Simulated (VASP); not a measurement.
A run of VASP 6.6.1 is set up as follows.

INCAR

```
SYSTEM = GeSe5
PREC = Accurate
ENCUT = 500
EDIFF = 1E-6
ISMEAR = 0
SIGMA = 0.2
LREAL = .FALSE.
LASPH = .TRUE.
NELM = 120
ALGO = Normal
ISIF = 2
LWAVE = .FALSE.
LCHARG = .TRUE.
GGA = PE
LELF = .TRUE.
LVHAR = .TRUE.
NBANDS = 31
GGA_COMPAT = .FALSE.
```

The input KPOINTS:

```
regular mesh
0
G
  3 3 3
  0 0 0
```

Contents of POSCAR:

```
GeSe5
1.0
    0.0000000000      4.0286003719      4.0286003719
    4.0286003719      0.0000000000      4.0286003719
    4.0286003719      4.0286003719      0.0000000000
Ge Se
1 5
Direct
    0.0000000000      0.0000000000      0.0000000000
    0.2500000000      0.2500000000      0.2500000000
    0.1452939045      0.6182353652      0.6182353652
    0.6182353652      0.6182353652      0.6182353652
    0.6182353652      0.1452939045      0.6182353652
    0.6182353652      0.6182353652      0.1452939045
```

Potentials or basis: VASP PAW PBE potentials, release 64 (Ge_d, Se).

Run with:

```console
$ cat potpaw_PBE.64/Ge_d/POTCAR potpaw_PBE.64/Se/POTCAR > POTCAR
$ mpirun -np 1 vasp_std > vasp.out
```

Task: What does it give for the largest force?

Result: 0.070 eV/Å.

Task: Predict the band gap on the k mesh.

Result: Zero (bands 22 and 23 overlap by 1.63 eV).

Task: Estimate the pressure.

Result: 0.2 GPa.

Forces in eV/Å, atoms in the order of the input:
```
Ge   0.000  0.000  0.000
Se   0.000  0.000  0.000
Se   0.040 -0.040 -0.040
Se   0.040  0.040  0.040
Se  -0.040  0.040 -0.040
Se  -0.040 -0.040  0.040
```

Caveat: the k points lie up to 0.45 Å⁻¹ apart, too coarse for converged energies and pressures of a metal.

Run time: the PBE single point behind this (6 atoms in its input) took 52 s (wall time) on one MPI rank of Intel Xeon 8481C. The host was shared with other jobs, which can slow a run.
